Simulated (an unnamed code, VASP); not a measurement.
One calculation of Lu2SiF3, two programs

```xyz
6
Lattice="-2.6369 2.6369 4.5663 2.6369 -2.6369 4.5663 2.6369 2.6369 -4.5663" Properties=species:S:1:pos:R:3 pbc="T T T"
Lu    0.0000    2.6369    0.0000
Lu    2.6369    0.0000    0.0000
Si    0.0000    0.0000    0.0000
F     0.0000    0.0000    1.9356
F     0.0000    0.0000    7.1970
F     0.0000    0.0000    4.5663
```

Alike in both runs: functional PBE; k mesh 10 × 10 × 10; occupations gaussian, width 0.1 eV; no spin polarisation.

The unnamed code relaxed the structure, and its values are those at the end. VASP's run is a single point on that final structure, the one shown.

```csv
,VASP,unnamed code
version,VASP 6.6.1,unnamed code
potentials or method,"VASP PAW PBE potentials, release 64 (Lu, Si, F)","scalar-relativistic, plane waves, PAW"
plane-wave cutoff (eV),520,420
valence electrons in the cell,75,75
```

```csv
,VASP,unnamed code,unnamed code less VASP
gap on the k mesh at the Fermi level (eV),none,none,-
pressure (GPa),0.0,0.0,-0.03
rms of the force components (eV/Å),0.018,0.000,-0.0184
```

A gap of «none» marks a metal or a gap that the smearing closes.

Spin-orbit coupling is off throughout.

Cost of the runs:

- unnamed code: 137 s of wall time on 1 thread of an Intel Xeon Platinum 8488C (Sapphire Rapids), started by `dft run input.yaml --threads 1 --pin off --max-ram 2560MiB --backend cpu --events-out ev --progress --plain --runs-dir out`.

Each run was timed once on a host shared with other jobs, which can slow it. The unnamed code's time covers its whole relaxation, of 5 steps. The unnamed code was a development build.
